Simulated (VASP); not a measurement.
# HfAlB4 (P6/mmm) in VASP: single point with PBE

Aim: the single point of HfAlB4 with PBE.

Program: VASP 6.6.1. These are calculated values, not measurements. Logs are shortened: lines on timing, memory, paths and dates and some standing lists are left out, and cuts for length are marked.

## (1) The cell of the first run

The structure is hexagonal, space group P6/mmm (No. 191). Conventional cell: a = 3.053 Å, b = 3.053 Å, c = 6.918 Å, α = 90.00°, β = 90.00°, γ = 120.00°. Within 3.5 Å of Hf (site symmetry 6/mmm) lie 12 B at 2.54 Å and 6 Hf at 3.05 Å and 2 Al at 3.46 Å. Within 3.2 Å of Al (site symmetry 6/mmm) lie 12 B at 2.40 Å and 6 Al at 3.05 Å. B (site symmetry 3m) has 3 B at 1.76 Å within 2.3 Å.

## (2) Single point, PBE

File INCAR:

```
ALGO     = Normal         # electronic algorithm
EDIFF    = 1E-6           # SCF threshold, eV
ENCUT    = 500            # plane-wave cutoff, eV
GGA      = PE             # functional
GGA_COMPAT= F            
ISIF     = 2              # what is computed and relaxed
ISMEAR   = 0              # smearing method
LASPH    = T              # aspherical terms in the spheres
LCHARG   = T              # write CHGCAR
LELF     = T              # ELF
LREAL    = F              # projectors in reciprocal space
LVHAR    = T            
LWAVE    = F              # write WAVECAR
NBANDS   = 22             # bands
NELM     = 120            # most SCF steps
PREC     = Accurate       # precision mode
SIGMA    = 0.1            # smearing width, eV
```

File KPOINTS:

```
k-points
0
Gamma
  15 15 6
```

File POSCAR:

```
HfAlB4
1.0
    3.0525139577      0.0000000000      0.0000000000
   -1.5262569788      2.6435546328      0.0000000000
    0.0000000000      0.0000000000      6.9179602579
Hf Al B
1 1 4
Direct
    0.0000000000      0.0000000000      0.0000000000
    0.0000000000      0.0000000000      0.5000000000
    0.3333333333      0.6666666667      0.2645464359
    0.3333333333      0.6666666667      0.7354535641
    0.6666666667      0.3333333333      0.2645464359
    0.6666666667      0.3333333333      0.7354535641
```

Potentials or basis: VASP PAW PBE potentials, release 64 (Hf_pv, Al, B).

On the command line:

```sh
$ cat potpaw_PBE.64/Hf_pv/POTCAR potpaw_PBE.64/Al/POTCAR potpaw_PBE.64/B/POTCAR > POTCAR
$ mpirun -np 1 vasp_std > vasp.out
```

OUTCAR:

```text
EDIFF = 1E-6
   ENCUT = 500
   GGA = PE
   ISIF = 2
   ISMEAR = 0
   LASPH = T
   LREAL = F
   NELM = 120
   PREC = Accurate

 ion  position               nearest neighbor table
   1  0.000  0.000  0.000-   3 2.54   4 2.54   5 2.54   6 2.54   3 2.54   4 2.54   5 2.54   6 2.54
                             5 2.54   6 2.54   3 2.54   4 2.54   2 3.46   2 3.46
   2  0.000  0.000  0.500-   3 2.40   4 2.40   5 2.40   6 2.40   3 2.40   4 2.40   5 2.40   6 2.40
                             5 2.40   6 2.40   3 2.40   4 2.40   1 3.46   1 3.46
   3  0.333  0.667  0.265-   5 1.76   5 1.76   5 1.76   2 2.40   2 2.40   2 2.40   1 2.54   1 2.54
                             1 2.54
   4  0.333  0.667  0.735-   6 1.76   6 1.76   6 1.76   2 2.40   2 2.40   2 2.40   1 2.54   1 2.54
                             1 2.54
   5  0.667  0.333  0.265-   3 1.76   3 1.76   3 1.76   2 2.40   2 2.40   2 2.40   1 2.54   1 2.54
                             1 2.54
   6  0.667  0.333  0.735-   4 1.76   4 1.76   4 1.76   2 2.40   2 2.40   2 2.40   1 2.54   1 2.54
                             1 2.54

  LATTYP: Found a hexagonal cell.
 ALAT       =     3.0525139577
 C/A-ratio  =     2.2663156840

  Lattice vectors:

 A1 = (   3.0525139577,   0.0000000000,   0.0000000000)
 A2 = (  -1.5262569788,   2.6435546328,   0.0000000000)
 A3 = (   0.0000000000,   0.0000000000,   6.9179602579)

Analysis of symmetry for initial positions (statically):
=====================================================================
 Subroutine PRICEL returns:
 Original cell was already a primitive cell.

 Routine SETGRP: Setting up the symmetry group for a
 hexagonal supercell.

 Subroutine GETGRP returns: Found 24 space group operations
 (whereof 24 operations were pure point group operations)
 out of a pool of 24 trial point group operations.

The static configuration has the point symmetry D_6h.

Analysis of symmetry for dynamics (positions and initial velocities):
=====================================================================
 Subroutine PRICEL returns:
 Original cell was already a primitive cell.

 Routine SETGRP: Setting up the symmetry group for a
 hexagonal supercell.

 Subroutine GETGRP returns: Found 24 space group operations
 (whereof 24 operations were pure point group operations)
 out of a pool of 24 trial point group operations.

The dynamic configuration has the point symmetry D_6h.

 Subroutine INISYM returns: Found 24 space group operations
 (whereof 24 operations are pure point group operations),
 and found     1 'primitive' translations

----------------------------------------------------------------------------------------

                                     Primitive cell

  volume of cell :      55.8244

  direct lattice vectors                    reciprocal lattice vectors
     3.052513958  0.000000000  0.000000000     0.327598830  0.189139272  0.000000000
    -1.526256979  2.643554633  0.000000000     0.000000000  0.378278545  0.000000000
     0.000000000  0.000000000  6.917960258     0.000000000  0.000000000  0.144551279

  length of vectors
     3.052513958  3.052513958  6.917960258     0.378278545  0.378278545  0.144551279

  position of ions in fractional coordinates (direct lattice)
     0.000000000  0.000000000  0.000000000
     0.000000000  0.000000000  0.500000000
     0.333333333  0.666666667  0.264546436
     0.333333333  0.666666667  0.735453564
     0.666666667  0.333333333  0.264546436
     0.666666667  0.333333333  0.735453564

  ion indices of the primitive-cell ions
   primitive index   ion index
                 1           1
                 2           2
                 3           3
                 4           4
                 5           5
                 6           6

----------------------------------------------------------------------------------------

 KPOINTS: k-points

Automatic generation of k-mesh.
 Grid dimensions read from file:
 generate k-points for:   15   15    6

 Generating k-lattice:

  Cartesian coordinates                     Fractional coordinates (reciprocal lattice)
     0.021839922  0.012609285  0.000000000     0.066666667  0.000000000  0.000000000
     0.000000000  0.025218570  0.000000000     0.000000000  0.066666667  0.000000000
     0.000000000  0.000000000  0.024091880     0.000000000  0.000000000  0.166666667

  Length of vectors
     0.025218570  0.025218570  0.024091880

  Shift w.r.t. Gamma in fractional coordinates (k-lattice)
     0.000000000  0.000000000  0.000000000

 Subroutine IBZKPT returns following result:
 ===========================================

 Found    108 irreducible k-points:

 Following reciprocal coordinates:
            Coordinates               Weight
  0.000000  0.000000  0.000000      1.000000
  0.066667  0.000000  0.000000      6.000000
  0.133333  0.000000  0.000000      6.000000
  0.200000 -0.000000  0.000000      6.000000
  0.266667  0.000000  0.000000      6.000000
  0.333333  0.000000  0.000000      6.000000
[... 16 lines left out ...]
  0.333333  0.200000  0.000000     12.000000
  0.400000  0.200000  0.000000      6.000000
 [... further k-points ...]
   k-points           NKPTS =    108   k-points in BZ     NKDIM =    108   number of bands    NBANDS=     22
   number of dos      NEDOS =    301   number of ions     NIONS =      6
   total plane-waves  NPLWV =  28800
   dimension x,y,z NGX =    24 NGY =   24 NGZ =   50
   dimension x,y,z NGXF=    48 NGYF=   48 NGZF=  100
   ions per type =               1   1   4
   NGX,Y,Z   is equivalent  to a cutoff of  13.07, 13.07, 12.02 a.u.
   NGXF,Y,Z  is equivalent  to a cutoff of  26.14, 26.14, 24.03 a.u.
 SYSTEM =  unknown system
   PREC   = accura    normal or accurate (medium, high low for compatibility)
   ISTART =      0    job   : 0-new  1-cont  2-samecut
   ICHARG =      2    charge: 1-file 2-atom 10-const
   ISPIN  =      1    spin polarized calculation?
   LNONCOLLINEAR =      F non collinear calculations
   LSORBIT =      F    spin-orbit coupling
   LASPH  =      T    aspherical Exc in radial PAW
   ENCUT  =  500.0 eV  36.75 Ry    6.06 a.u.   5.57  5.57 12.61*2*pi/ulx,y,z
   NELM   =    120;   NELMIN=  2; NELMDL= -5     # of ELM steps
   EDIFF  = 0.1E-05   stopping-criterion for ELM
   LREAL  =      F    real-space projection
   EDIFFG = 0.1E-04   stopping-criterion for IOM
   NSW    =      0    number of steps for IOM
   IBRION =     -1    ionic relax: 0-MD 1-quasi-New 2-CG
   NFREE  =      0    steps in history (QN), initial steepest desc. (CG)
   ISIF   =      2    stress and relaxation
   ISYM   =      2    0-nonsym 1-usesym 2-fastsym
   POTIM  = 0.5000    time-step for ionic-motion
   TEBEG  =    0.0;   TEEND  =   0.0 temperature during run
   PSTRESS=    0.0 pullay stress
   NELECT =      25.0000    total number of electrons
   NUPDOWN=      -1.0000    fix difference up-down
   EMIN   =  10.00;   EMAX   =-10.00  energy-range for DOS
   EFERMI =   0.00;   METHOD = LEGACY
   ISMEAR =     0;   SIGMA  =   0.10  broadening in eV -4-tet -1-fermi 0-gaus
   EFERMI_NEDOS =   21; number of points for ismear=-14 and -15
   IALGO  =     38    algorithm
   IMIX   =      4    mixing-type and parameters
     AMIX     =   0.40;   BMIX     =  1.00
     AMIX_MAG =   1.60;   BMIX_MAG =  1.00
  volume/ion in A,a.u.               =       9.30        62.79
  Fermi-wavevector in a.u.,A,eV,Ry     =   1.252507  2.366895 21.344463  1.568774
  Thomas-Fermi vector in A             =   2.386404
   LORBIT       =      0    0 simple, 1 ext, 2 COOP (PROOUT), +10 PAW based schemes
   GGA     = PE    functional components
   LHFCALC =     F    Hartree Fock is set to
   AEXX    =    0.0000 exact exchange contribution
   IVDW    =     0    specifies the selected vdW correction
   LEPSILON=     F    determine dielectric tensor
   LRPA    =     F    only Hartree local field effects (RPA)
 non-spin polarized calculation
 Gauss-broadening in eV      SIGMA  =   0.10
  energy-cutoff  :      500.00
  volume of cell :       55.82
 maximum number of plane-waves:      1453
 NGX is ok and might be reduce to    24

 number of electron      25.0000001 magnetization

 Free energy of the ion-electron system (eV)
  ---------------------------------------------------
  ext. energy  EPLUGINS =         0.00000000
  ---------------------------------------------------
  free energy    TOTEN  =       -43.19663846 eV

  energy without entropy =      -43.18874284  energy(sigma->0) =      -43.19269065

 E-fermi :   8.3316     XC(G=0): -12.1727

 val. band max:        8.3276029396   @ k =   0.1333   0.0667   0.5000
 cond. band min:       8.3379280650   @ k =   0.2667   0.0667   0.0000
 fundamental gap:      0.0103251253
 Fermi energy:         8.3315530612

 k-point     1 :       0.0000    0.0000    0.0000
  band No.  band energies     occupation
      1     -22.2343      2.00000
      2     -21.4942      2.00000
      3     -21.4942      2.00000
      4      -6.1796      2.00000
      5      -3.9706      2.00000
      6      -0.9398      2.00000
[... 14 lines left out ...]
     21      15.0494      0.00000
     22      16.9865      0.00000

 k-point     2 :       0.0667    0.0000    0.0000
  band No.  band energies     occupation
      1     -22.2262      2.00000
      2     -21.5381      2.00000
      3     -21.5038      2.00000
      4      -6.0933      2.00000
      5      -3.9124      2.00000
      6      -0.8181      2.00000
[... 14 lines left out ...]
     21      15.2315      0.00000
     22      16.3883      0.00000

 k-point     3 :       0.1333    0.0000    0.0000
  band No.  band energies     occupation
      1     -22.2032      2.00000
      2     -21.6602      2.00000
      3     -21.5307      2.00000
      4      -5.8369      2.00000
      5      -3.7383      2.00000
      6      -0.4639      2.00000
[... 14 lines left out ...]
     21      15.2520      0.00000
     22      16.2377      0.00000
[... 476 lines left out ...]
 k-point    23 :       0.3333    0.2000    0.0000
  band No.  band energies     occupation
      1     -22.3060      2.00000
      2     -22.0349      2.00000
      3     -21.9009      2.00000
      4      -2.2415      2.00000
      5      -1.2347      2.00000
      6      -0.0539      2.00000
[... 14 lines left out ...]
     21      16.6677      0.00000
     22      16.8864      0.00000

 k-point    24 :       0.4000    0.2000    0.0000
  band No.  band energies     occupation
      1     -22.3235      2.00000
      2     -22.0281      2.00000
      3     -21.9227      2.00000
      4      -1.2643      2.00000
      5      -1.1268      2.00000
      6      -0.8087      2.00000
[... 14 lines left out ...]
     21      17.0797      0.00000
     22      17.3842      0.00000

 [... further k-points ...]

------------------------ aborting loop because EDIFF is reached ----------------------------------------

  FORCE on cell =-STRESS in cart. coord.  units (eV):
  Direction    XX          YY          ZZ          XY          YZ          ZX
  --------------------------------------------------------------------------------------
  -------------------------------------------------------------------------------------
  Total       -0.0960631     -0.0960631     -0.1296641     -0.0000000      0.0000000      0.0000000
  in kB       -2.7570415     -2.7570415     -3.7213999     -0.0000000      0.0000000      0.0000000
  external PRESSURE =      -3.0784943 kB  Pullay stress =       0.0000000 kB

 VOLUME and BASIS-vectors are now :
 -----------------------------------------------------------------------------
  energy-cutoff  :      500.00
  volume of cell :       55.82
      direct lattice vectors                 reciprocal lattice vectors
     3.052513958  0.000000000  0.000000000     0.327598830  0.189139272  0.000000000
    -1.526256979  2.643554633  0.000000000     0.000000000  0.378278545  0.000000000
     0.000000000  0.000000000  6.917960258     0.000000000  0.000000000  0.144551279

 POSITION                                       TOTAL-FORCE (eV/Angst)
 -----------------------------------------------------------------------------------
      0.00000      0.00000      0.00000         0.000000     -0.000000      0.000000
      0.00000      0.00000      3.45898         0.000000     -0.000000      0.000000
     -0.00000      1.76237      1.83012        -0.000000     -0.000000     -0.013875
     -0.00000      1.76237      5.08784        -0.000000     -0.000000      0.013875
      1.52626      0.88118      1.83012         0.000000      0.000000     -0.013875
      1.52626      0.88118      5.08784         0.000000      0.000000      0.013875
 -----------------------------------------------------------------------------------
    total drift:                                0.000000      0.000000      0.000000

  FREE ENERGIE OF THE ION-ELECTRON SYSTEM (eV)
  ---------------------------------------------------
  free  energy   TOTEN  =       -43.1966384641 eV

  energy  without entropy=      -43.1887428441  energy(sigma->0) =      -43.19269065
```

Wall time 2.3 min (1 thread of Intel Xeon (Emerald Rapids), shared host); peak memory 0.26 GiB.

What came out:

* Free energy: -43.1966 eV
* Pressure: -0.3 GPa
* Largest force: 0.014 eV/Å
* Band gap on the k mesh: zero (an odd number of electrons rules out a gap without spin polarisation)

Forces on the atoms (eV/Å):
```
Hf   0.000  0.000  0.000
Al   0.000  0.000  0.000
B    0.000  0.000 -0.014
B    0.000  0.000  0.014
B    0.000  0.000 -0.014
B    0.000  0.000  0.014
```

Stress tensor (GPa, compression positive):
```
-0.28  0.00  0.00
 0.00 -0.28  0.00
 0.00  0.00 -0.37
```

Levels at points of the mesh, in eV from the Fermi level:
| k point | band 10 | band 11 | band 12 | band 13 | band 14 | band 15 |
| --- | --- | --- | --- | --- | --- | --- |
| (0.00, 0.00, 0.00) | -1.73 | -0.55 | -0.55 | 2.20 | 2.20 | 2.70 |
| (0.00, 0.00, 0.50) | -0.91 | -0.91 | -0.45 | 2.04 | 2.04 | 3.00 |

Caveat: spin-orbit coupling is left out, which moves the levels of the heavy elements; an odd number of electrons without spin polarisation forces a metal; a magnetic or distorted state may lie lower.
